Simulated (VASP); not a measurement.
Runs of VASP 6.6.1 on Sc. The structure is that of space group Fd-3m (No. 227), or close to it. The cells are those of the table. This isn't the form of Sc at room conditions, which is hcp.

```csv
cell,gap on the mesh (eV),pressure (GPa)
"a = 3.541 Å, angles 60.0°, 2 atoms",none,31.1
"a = 4.620 Å, angles 60.0°, 2 atoms",none,0.0
"a = 3.897 Å, angles 60.0°, 2 atoms",none,8.9
"a = 4.216 Å, angles 60.0°, 2 atoms",none,(a)
```

Alike in all rows: task single point; level PBE; potentials or basis VASP PAW PBE potentials, release 64 (Sc_sv); no spin polarisation; k mesh 12 × 12 × 12; cutoff (eV) 520; smearing fermi-dirac 0.08 eV.

Estimate the missing entries.

(a) 4.1.

Caveats: the cell stands under pressure (at least some runs).

A gap of «none» marks levels without a gap at the run's occupations.

Time and hardware: 4 timed runs behind this (PBE single point; inputs of 2 atoms) needed 75 s to 1.7 min of wall time each, on one MPI rank of Intel Xeon 8481C or virtual AMD Turin. The hosts were shared with other jobs.
